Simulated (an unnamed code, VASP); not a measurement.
Hg: VASP beside the unnamed code

```
Hg
1.0
    -2.61952    2.61952    3.47932
     2.61952   -2.61952    3.47932
     2.61952    2.61952   -3.47932
Hg
4
Direct
  0.87500 0.37500 0.00000
  0.37500 0.87500 0.00000
  0.62500 0.62500 0.50000
  0.12500 0.12500 0.50000
```

Alike in both runs: functional PBEsol; k mesh 12 × 12 × 12; occupations gaussian, width 0.1 eV; no spin polarisation.

The unnamed code relaxed the structure, and its values are those at the end. VASP's run is a single point on that final structure, the one shown.

```csv
,VASP,unnamed code
version,VASP 6.6.1,unnamed code
potentials or method,"VASP PAW PBE potentials, release 64 (Hg)","scalar-relativistic, plane waves, PAW"
plane-wave cutoff (eV),520,420
valence electrons in the cell,48,80
```

The unnamed code gave:

- gap on the k mesh at the Fermi level (eV): none
- pressure (GPa): 0.0

Question: Estimate VASP's values.

Answer: gap on the k mesh at the Fermi level (eV): none; pressure (GPa): 0.4.

VASP's potentials were made for PBE, not for PBEsol. A gap of «none» marks a metal or a gap that the smearing closes. VASP's potentials hold 48 valence electrons a cell and the unnamed code's 80, so a difference there can come from the potentials and not from the codes.

Neither program's run includes spin-orbit coupling.

How long it took:

- unnamed code: 194 s of wall time on 1 thread of an Intel Xeon Platinum 8559C (Emerald Rapids), started by `dft run input.yaml --threads 1 --pin off --max-ram 2560MiB --backend cpu --events-out ev --progress --plain --runs-dir out`.

Each run was timed once on a host shared with other jobs, which can slow it. The unnamed code's time covers its whole relaxation, of 9 steps. The unnamed code was a development build. These times show the scale of the cost.
